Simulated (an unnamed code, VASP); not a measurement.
## Two plane-wave programs on MgCd3Te4

The input INCAR:

```
ALGO = Normal ; EDIFF = 1E-7
EDIFFG = -0.04 ; ENCUT = 600
GGA = PE ; IBRION = 2
ISIF = 3 ; ISMEAR = 0
LASPH = True ; LCHARG = False
LREAL = False ; LWAVE = False
NELM = 80 ; NSW = 90
PREC = Accurate ; SIGMA = 0.1
```

Contents of KPOINTS:

```
k-points
0
Gamma
  4 4 4
```

File POSCAR:

```
MgCd3Te4
1.0
    6.1025266100      0.0000000000      0.0000000000
    0.0000000000      6.1025266100      0.0000000000
    0.0000000000      0.0000000000      6.1025266100
Mg Cd Te
1 3 4
Direct
    0.5000000000      0.5000000000      0.5000000000
    0.0000000000      0.0000000000      0.5000000000
    0.0000000000      0.5000000000      0.0000000000
    0.5000000000      0.0000000000      0.0000000000
    0.7500000000      0.7500000000      0.7500000000
    0.7500000000      0.2500000000      0.2500000000
    0.2500000000      0.7500000000      0.2500000000
    0.2500000000      0.2500000000      0.7500000000
```

Input for the unnamed code:

```yaml
crystal:
  lattice:
    - [6.10252661, 0.0, 0.0]
    - [0.0, 6.10252661, 0.0]
    - [0.0, 0.0, 6.10252661]
  atoms:
    - { symbol: Mg, position: [0.5, 0.5, 0.5] }
    - { symbol: Cd, position: [0.0, 0.0, 0.5] }
    - { symbol: Cd, position: [0.0, 0.5, 0.0] }
    - { symbol: Cd, position: [0.5, 0.0, 0.0] }
    - { symbol: Te, position: [0.75, 0.75, 0.75] }
    - { symbol: Te, position: [0.75, 0.25, 0.25] }
    - { symbol: Te, position: [0.25, 0.75, 0.25] }
    - { symbol: Te, position: [0.25, 0.25, 0.75] }
basis:
  ecutwfc: 420
kpoints:
  mp_grid: { grid: [4, 4, 4] }
hamiltonian:
  xc: pbe
scf:
  occupations: { method: gaussian, width: 0.1 }
  lower_state_search: "off"
output:
  forces: true
  stress: true
  eigenvalues: true
relax:
  adjacent_minimum: "off"
  f_tol: 0.04
  max_steps: 70
  cell: { stress_tol: 0.4 }
```

Alike in both runs: task relaxation of cell and atoms; functional PBE; k mesh 4 × 4 × 4; occupations gaussian, width 0.1 eV; no spin polarisation.

|  | VASP | unnamed code |
| --- | --- | --- |
| version | VASP 6.6.1 | unnamed code |
| potentials or method | VASP PAW PBE potentials, release 64 (Mg, Cd, Te) | scalar-relativistic, plane waves, PAW |
| plane-wave cutoff (eV) | 600 | 420 |
| valence electrons in the cell | 62 | 134 |

|  | VASP | unnamed code | unnamed code less VASP |
| --- | --- | --- | --- |
| gap on the k mesh at the Fermi level, each at its own relaxed structure (eV) | 0.99 | 1.02 | +0.025 |
| relaxed volume (Å³/atom) | 35.88 | 35.62 | -0.256 |
| relaxed length of the cell vector where the two differ most in proportion (Å) | 6.596 | 6.581 | -0.0157 |

VASP's potentials hold 62 valence electrons a cell and the unnamed code's 134, so a difference there can come from the potentials and not from the codes.

Neither program's run includes spin-orbit coupling. Noted on VASP's run: the volume moved by over 15 %.

Run times:

- unnamed code: 73 s of wall time on 1 thread of an Intel Xeon Platinum 8375C (Ice Lake), started by `dft run input.yaml --threads 1 --pin off --max-ram 2560MiB --backend cpu --events-out ev --progress --plain --runs-dir out`.

Each run was timed once on a shared host, so it is rough. The unnamed code's time covers its whole relaxation, of 5 steps. The unnamed code was a development build. These times show the scale of the cost.
